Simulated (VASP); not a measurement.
## Ru: single point with PBE

Crystal: Ru.

```
Ru
1.0
     2.71983    0.00000    0.00000
    -1.35991    2.35544    0.00000
     0.00000    0.00000    4.29676
Ru
2
Direct
  0.33333 0.66667 0.25000
  0.66667 0.33333 0.75000
```

```yaml
Program: VASP 6.6.1
Task: single point
Functional: PBE
Potentials_or_basis: VASP PAW PBE potentials, release 64 (Ru_pv)
Cutoff: 500 eV
k_mesh: 18 × 18 × 10
Occupations: gaussian, width 0.1 eV
Spin: no spin polarisation
Dipole_correction: no
Further_INCAR_settings: ALGO = Normal; EDIFF = 1e-06; NBANDS = 21
```

- Pressure: 0.0 GPa
- Band gap on the k mesh: zero (bands 14 and 15 overlap by 3.07 eV)

Levels at points of the mesh, in eV from the Fermi level:
| k point | band 10 | band 11 | band 12 | band 13 | band 14 | band 15 | band 16 | band 17 | band 18 | band 19 |
| --- | --- | --- | --- | --- | --- | --- | --- | --- | --- | --- |
| (0.00, 0.00, 0.00) | -2.53 | -2.35 | -1.86 | -1.86 | -1.37 | -1.37 | 1.16 | 1.16 | 1.30 | 10.17 |
| (0.50, 0.00, 0.00) | -2.96 | -2.02 | -1.77 | -1.48 | 1.39 | 1.80 | 1.88 | 3.99 | 6.03 | 10.44 |
| (0.00, 0.00, 0.50) | -2.70 | -2.70 | -2.70 | -2.65 | -2.65 | 0.54 | 0.54 | 0.54 | 0.54 | 10.45 |
| (0.50, 0.00, 0.50) | -4.42 | -1.03 | -1.03 | 0.45 | 0.45 | 1.64 | 1.64 | 3.35 | 3.35 | 10.37 |

Wall time 79 s on 1 thread of Intel Xeon 8481C (shared host), peak memory 0.21 GiB.
